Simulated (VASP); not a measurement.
Wanted: the native input for a VASP 6.6.1 run.

- Task: single point
- Functional: LDA
- Potentials or basis: VASP PAW LDA potentials, release 64 (Sc_sv)
- Cutoff: 500 eV
- k mesh: 17 × 17 × 17
- Occupations: methfessel-paxton, width 0.005 eV
- Spin: no spin polarisation
- Hubbard terms: Sc d U = 1.0 eV
- Dipole correction: no
- Further INCAR settings: ALGO = Normal; EDIFF = 1e-06; NBANDS = 12

The structure of Sc lies in POSCAR:

```
Sc
1.0
   -1.6826515260      1.6826515260      1.6826515260
    1.6826515260     -1.6826515260      1.6826515260
    1.6826515260      1.6826515260     -1.6826515260
Sc
1
Direct
    0.0000000000      0.0000000000      0.0000000000
```

This isn't the form of Sc at room conditions, which is hcp.

These files were run (other wordings do the same):

INCAR

```
  PREC = Accurate
  ENCUT = 500
  EDIFF = 1E-6
  ISMEAR = 1
  SIGMA = 0.005
  LREAL = F
  LASPH = T
  NELM = 200
  ALGO = Normal
  ISIF = 2
  LWAVE = F
  LCHARG = F
  LMAXMIX = 4
  LDAU = T
  LDAUTYPE = 2
  LDAUL = 2
  LDAUU = 1
  LDAUJ = 0
  LDAUPRINT = 1
  GGA = CA
  NBANDS = 12
  GGA_COMPAT = F
```

KPOINTS

```
Automatic mesh
0
Gamma
  17 17 17
```

Potentials or basis: VASP PAW LDA potentials, release 64 (Sc_sv).

Run with:

```bash
$ cat potpaw_LDA.64/Sc_sv/POTCAR > POTCAR
$ mpirun -np 1 vasp_std > vasp.out
```

It gave:

* Pressure: 17.2 GPa
* Band gap on the k mesh: zero (an odd number of electrons rules out a gap without spin polarisation)

Caveat: the cell stands under pressure; U without spin polarisation on a metal has little footing; the U is typed as a test and isn't derived for this compound.

Wall time 12 s on 1 thread of Intel Xeon 8481C, with other jobs on the host, peak memory 0.15 GiB.
